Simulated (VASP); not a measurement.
# AcSb (Pm-3m) in VASP: notebook

Runs on AcSb. Level: PBE. Tasks: single point.

All numbers are computed with VASP 6.6.1; they aren't measurements. Logs are shortened: lines on timing, memory, paths and dates and some standing lists are left out, and cuts for length are marked.

**1. The cell of the first run**

The structure is cubic, space group Pm-3m (No. 221). Conventional cell: a = 4.097 Å, b = 4.097 Å, c = 4.097 Å, α = 90.00°, β = 90.00°, γ = 90.00°. Within 4.7 Å of Ac (site symmetry m-3m) lie 8 Sb at 3.55 Å and 6 Ac at 4.10 Å. Sb (site symmetry m-3m) has 8 Ac at 3.55 Å and 6 Sb at 4.10 Å within 4.7 Å.

**2. Single point, PBE (34.39 Å³/atom)**

Contents of INCAR:

```
SYSTEM = AcSb
  ALGO = Normal
  EDIFF = 1E-6
  ENCUT = 500
  GGA = PE
  GGA_COMPAT = .False.
  ISIF = 2
  ISMEAR = 0
  LASPH = .True.
  LCHARG = .False.
  LMAXMIX = 6
  LREAL = .False.
  LWAVE = .False.
  NBANDS = 15
  NELM = 200
  PREC = Accurate
  SIGMA = 0.05
```

Contents of KPOINTS:

```
k-points
0
Gamma
  4 4 4
  0 0 0
```

Contents of POSCAR:

```
AcSb
1.0
    4.0973362060      0.0000000000      0.0000000000
    0.0000000000      4.0973362060      0.0000000000
    0.0000000000      0.0000000000      4.0973362060
Ac Sb
1 1
Direct
    0.0000000000      0.0000000000      0.0000000000
    0.5000000000      0.5000000000      0.5000000000
```

Potentials or basis: VASP PAW PBE potentials, release 64 (Ac, Sb).

Run with:

```console
> cat potpaw_PBE.64/Ac/POTCAR potpaw_PBE.64/Sb/POTCAR > POTCAR
> mpirun -np 1 vasp_std > vasp.out
```

OUTCAR:

```text
SYSTEM = AcSb
   EDIFF = 1E-6
   ENCUT = 500
   GGA = PE
   ISIF = 2
   ISMEAR = 0
   LASPH = .True.
   LREAL = .False.
   NELM = 200
   PREC = Accurate

 ion  position               nearest neighbor table
   1  0.000  0.000  0.000-   2 3.55   2 3.55   2 3.55   2 3.55   2 3.55   2 3.55   2 3.55   2 3.55

   2  0.500  0.500  0.500-   1 3.55   1 3.55   1 3.55   1 3.55   1 3.55   1 3.55   1 3.55   1 3.55

  LATTYP: Found a simple cubic cell.
 ALAT       =     4.0973362060

  Lattice vectors:

 A1 = (   4.0973362060,   0.0000000000,   0.0000000000)
 A2 = (   0.0000000000,   4.0973362060,   0.0000000000)
 A3 = (   0.0000000000,   0.0000000000,   4.0973362060)

Analysis of symmetry for initial positions (statically):
=====================================================================
 Subroutine PRICEL returns:
 Original cell was already a primitive cell.

 Routine SETGRP: Setting up the symmetry group for a
 simple cubic supercell.

 Subroutine GETGRP returns: Found 48 space group operations
 (whereof 48 operations were pure point group operations)
 out of a pool of 48 trial point group operations.

The static configuration has the point symmetry O_h .

Analysis of symmetry for dynamics (positions and initial velocities):
=====================================================================
 Subroutine PRICEL returns:
 Original cell was already a primitive cell.

 Routine SETGRP: Setting up the symmetry group for a
 simple cubic supercell.

 Subroutine GETGRP returns: Found 48 space group operations
 (whereof 48 operations were pure point group operations)
 out of a pool of 48 trial point group operations.

The dynamic configuration has the point symmetry O_h .

 Subroutine INISYM returns: Found 48 space group operations
 (whereof 48 operations are pure point group operations),
 and found     1 'primitive' translations

----------------------------------------------------------------------------------------

                                     Primitive cell

  volume of cell :      68.7868

  direct lattice vectors                    reciprocal lattice vectors
     4.097336206  0.000000000  0.000000000     0.244061007  0.000000000  0.000000000
     0.000000000  4.097336206  0.000000000     0.000000000  0.244061007  0.000000000
     0.000000000  0.000000000  4.097336206     0.000000000  0.000000000  0.244061007

  length of vectors
[... 75 lines left out ...]
   POTIM  = 0.5000    time-step for ionic-motion
   TEBEG  =    0.0;   TEEND  =   0.0 temperature during run
   PSTRESS=    0.0 pullay stress
   NELECT =      16.0000    total number of electrons
   NUPDOWN=      -1.0000    fix difference up-down
   EMIN   =  10.00;   EMAX   =-10.00  energy-range for DOS
   EFERMI =   0.00;   METHOD = LEGACY
   ISMEAR =     0;   SIGMA  =   0.05  broadening in eV -4-tet -1-fermi 0-gaus
   EFERMI_NEDOS =   21; number of points for ismear=-14 and -15
   IALGO  =     38    algorithm
   IMIX   =      4    mixing-type and parameters
     AMIX     =   0.40;   BMIX     =  1.00
     AMIX_MAG =   1.60;   BMIX_MAG =  1.00
  volume/ion in A,a.u.               =      34.39       232.10
  Fermi-wavevector in a.u.,A,eV,Ry     =   1.006808  1.902591 13.791707  1.013662
  Thomas-Fermi vector in A             =   2.139573
   LORBIT       =      0    0 simple, 1 ext, 2 COOP (PROOUT), +10 PAW based schemes
   GGA     = PE    functional components
   LHFCALC =     F    Hartree Fock is set to
   AEXX    =    0.0000 exact exchange contribution
   IVDW    =     0    specifies the selected vdW correction
   LEPSILON=     F    determine dielectric tensor
   LRPA    =     F    only Hartree local field effects (RPA)
 non-spin polarized calculation
 Gauss-broadening in eV      SIGMA  =   0.05
  energy-cutoff  :      500.00
  volume of cell :       68.79
 maximum number of plane-waves:      1763
 NGX is ok and might be reduce to    30
   NGX = 15   NGY = 15   NGZ = 15

 number of electron      15.9999998 magnetization

 Free energy of the ion-electron system (eV)
  ---------------------------------------------------
  ext. energy  EPLUGINS =         0.00000000
  ---------------------------------------------------
  free energy    TOTEN  =       -10.08891679 eV

  energy without entropy =      -10.08113042  energy(sigma->0) =      -10.08502360

 E-fermi :   6.9009     XC(G=0):  -9.8321

 val. band max:        6.8793513784   @ k =   0.2500   0.2500   0.0000
 cond. band min:       7.3325748685   @ k =   0.5000   0.0000   0.0000
 fundamental gap:      0.4532234901
 Fermi energy:         6.9009125779

 k-point     1 :       0.0000    0.0000    0.0000
  band No.  band energies     occupation
      1     -28.4354      2.00000
      2      -7.9630      2.00000
      3      -7.9630      2.00000
      4      -7.9630      2.00000
      5      -2.4873      2.00000
      6       6.5487      2.00000
      7       6.5487      2.00000
      8       7.3366      0.00000
      9       7.3366      0.00000
     10       7.3366      0.00000
     11       9.5160      0.00000
     12      11.2788      0.00000
     13      11.2790      0.00000
     14      11.2796      0.00000
[... 149 lines left out ...]
      2      -8.3684      2.00000
      3      -8.3684      2.00000
      4      -8.3684      2.00000
      5      -0.5302      2.00000
      6       3.6779      2.00000
      7       3.6779      2.00000
      8       3.6779      2.00000
      9      11.0200      0.00000
     10      11.0200      0.00000
     11      11.0200      0.00000
     12      12.5789      0.00000
     13      12.5789      0.00000
     14      12.5789      0.00000
     15      12.6742      0.00000

------------------------ aborting loop because EDIFF is reached ----------------------------------------

  FORCE on cell =-STRESS in cart. coord.  units (eV):
  Direction    XX          YY          ZZ          XY          YZ          ZX
  --------------------------------------------------------------------------------------
  -------------------------------------------------------------------------------------
  Total       -0.1312200     -0.1312200     -0.1312200      0.0000000      0.0000000      0.0000000
  in kB       -3.0563689     -3.0563689     -3.0563689      0.0000000      0.0000000      0.0000000
  external PRESSURE =      -3.0563689 kB  Pullay stress =       0.0000000 kB

 VOLUME and BASIS-vectors are now :
 -----------------------------------------------------------------------------
  energy-cutoff  :      500.00
  volume of cell :       68.79
      direct lattice vectors                 reciprocal lattice vectors
     4.097336206  0.000000000  0.000000000     0.244061007  0.000000000  0.000000000
     0.000000000  4.097336206  0.000000000     0.000000000  0.244061007  0.000000000
     0.000000000  0.000000000  4.097336206     0.000000000  0.000000000  0.244061007

 POSITION                                       TOTAL-FORCE (eV/Angst)
 -----------------------------------------------------------------------------------
      0.00000      0.00000      0.00000         0.000000      0.000000      0.000000
      2.04867      2.04867      2.04867         0.000000      0.000000      0.000000
 -----------------------------------------------------------------------------------
    total drift:                                0.000000     -0.000000     -0.000000

  FREE ENERGIE OF THE ION-ELECTRON SYSTEM (eV)
  ---------------------------------------------------
  free  energy   TOTEN  =       -10.0889167853 eV

  energy  without entropy=      -10.0811304239  energy(sigma->0) =      -10.08502360
```

Run time: 14 s. Hardware: 1 thread of Intel Xeon Platinum 8375C at 2.90GHz (Ice Lake), shared host; peak memory 0.17 GiB.

What came out:

```
Free energy            : -10.0889 eV
Pressure               : -0.3 GPa
Band gap on the k mesh : zero (bands 8 and 9 overlap by 0.47 eV)
```

Caveat: the k points lie up to 0.38 Å⁻¹ apart; spin-orbit coupling is left out, which moves the levels of the heavy elements.

**3. Single point, PBE (34.18 Å³/atom)**

This run uses another cell than the first one, of 34.18 Å³/atom.

Contents of INCAR:

```
  PREC = Accurate
  ENCUT = 500
  EDIFF = 1E-6
  ISMEAR = 0
  SIGMA = 0.05
  LREAL = False
  LASPH = True
  NELM = 200
  ALGO = Normal
  ISIF = 2
  LWAVE = False
  LCHARG = True
  GGA = PE
  LELF = True
  LVHAR = True
  NBANDS = 15
  GGA_COMPAT = False
  LMAXMIX = 6
```

Contents of KPOINTS:

```
regular mesh
0
Gamma
  4 4 4
```

Contents of POSCAR:

```
AcSb
1.0
    4.0887391992      0.0000000000      0.0000000000
    0.0000000000      4.0887391992      0.0000000000
    0.0000000000      0.0000000000      4.0887391992
Ac Sb
1 1
Direct
    0.0000000000      0.0000000000      0.0000000000
    0.5000000000      0.5000000000      0.5000000000
```

Potentials or basis: VASP PAW PBE potentials, release 64 (Ac, Sb).

Run with:

```console
> cat potpaw_PBE.64/Ac/POTCAR potpaw_PBE.64/Sb/POTCAR > POTCAR
> mpirun -np 1 vasp_std > vasp.out
```

It took 12 s on 1 thread of Intel Xeon Platinum 8375C at 2.90GHz (Ice Lake), shared host; peak memory 0.17 GiB.

The run converged. Its results:

* Free energy: -10.0894 eV
* Pressure: 0.0 GPa
* Band gap on the k mesh: zero (bands 8 and 9 overlap by 0.48 eV)

Levels at points of the mesh, in eV from the Fermi level:
| k point | band 4 | band 5 | band 6 | band 7 | band 8 | band 9 | band 10 | band 11 | band 12 | band 13 |
| --- | --- | --- | --- | --- | --- | --- | --- | --- | --- | --- |
| (0.00, 0.00, 0.00) | -14.84 | -9.41 | -0.36 | -0.36 | 0.44 | 0.44 | 0.44 | 2.67 | 4.41 | 4.41 |
| (0.50, 0.00, 0.00) | -14.76 | -7.94 | -4.08 | -0.54 | -0.54 | 0.43 | 2.90 | 4.15 | 4.53 | 4.53 |
| (0.50, 0.50, 0.00) | -14.71 | -8.27 | -1.68 | -1.68 | -0.31 | 0.82 | 2.34 | 2.34 | 2.76 | 4.35 |
| (0.50, 0.50, 0.50) | -15.25 | -7.43 | -3.24 | -3.24 | -3.24 | 4.15 | 4.15 | 4.15 | 5.71 | 5.71 |

Caveat: the k points lie up to 0.38 Å⁻¹ apart; spin-orbit coupling is left out, which moves the levels of the heavy elements.

**4. Single point, PBE (36.20 Å³/atom)**

This run uses another cell than the first one, of 36.20 Å³/atom.

Contents of INCAR:

```
SYSTEM = AcSb
ALGO = Normal
EDIFF = 1E-6
ENCUT = 500
GGA = PE
GGA_COMPAT = .FALSE.
ISIF = 2
ISMEAR = 0
LASPH = .TRUE.
LCHARG = .TRUE.
LELF = .TRUE.
LMAXMIX = 6
LREAL = .FALSE.
LVHAR = .TRUE.
LWAVE = .FALSE.
NBANDS = 15
NELM = 200
PREC = Accurate
SIGMA = 0.05
```

Contents of KPOINTS:

```
k-points
0
G
  4 4 4
  0 0 0
```

Contents of POSCAR:

```
AcSb
1.0
    4.1679938191      0.0000000000      0.0000000000
    0.0000000000      4.1679938191      0.0000000000
    0.0000000000      0.0000000000      4.1679938191
Ac Sb
1 1
Direct
    0.0000000000      0.0000000000      0.0000000000
    0.5000000000      0.5000000000      0.5000000000
```

Run with:

```console
> cat potpaw_PBE.64/Ac/POTCAR potpaw_PBE.64/Sb/POTCAR > POTCAR
> mpirun -np 1 vasp_std > vasp.out
```

It took 15 s on 1 thread of Intel Xeon Platinum 8375C at 2.90GHz (Ice Lake), shared host; peak memory 0.18 GiB.

It converged, with:

```yaml
Free_energy: -10.0562 eV
Pressure: -2.5 GPa
Band_gap_on_the_k_mesh: zero (bands 8 and 9 overlap by 0.37 eV)
```

Levels at points of the mesh, in eV from the Fermi level:
| k point | band 5 | band 6 | band 7 | band 8 | band 9 | band 10 | band 11 | band 12 |
| --- | --- | --- | --- | --- | --- | --- | --- | --- |
| (0.00, 0.00, 0.00) | -9.22 | -0.30 | -0.30 | 0.37 | 0.37 | 0.37 | 2.18 | 4.13 |
| (0.50, 0.00, 0.00) | -7.95 | -3.93 | -0.52 | -0.52 | 0.43 | 2.90 | 3.97 | 4.37 |
| (0.50, 0.50, 0.00) | -8.16 | -1.69 | -1.69 | -0.34 | 0.78 | 2.23 | 2.23 | 2.51 |
| (0.50, 0.50, 0.50) | -7.42 | -3.06 | -3.06 | -3.06 | 3.89 | 3.89 | 3.89 | 5.45 |

Caveat: the k points lie up to 0.38 Å⁻¹ apart; spin-orbit coupling is left out, which moves the levels of the heavy elements.

**5. Overview**

| cell | gap on the mesh (eV) | pressure (GPa) |
| --- | --- | --- |
| a = 4.097 Å, 2 atoms | none | -0.3 |
| a = 4.089 Å, 2 atoms | none | 0.0 |
| a = 4.168 Å, 2 atoms | none | -2.5 |

Alike in all rows: task single point; level PBE; potentials or basis VASP PAW PBE potentials, release 64 (Ac, Sb); no spin polarisation; k mesh 4 × 4 × 4; cutoff (eV) 500; smearing gaussian 0.05 eV.

Caveats: all runs use coarse meshes; spin-orbit coupling is left out, which moves the levels of the heavy elements.

Absolute energies hang on the potentials; compare differences alone.

The gap in the log of VASP goes by the Fermi energy; the results here count the filled bands.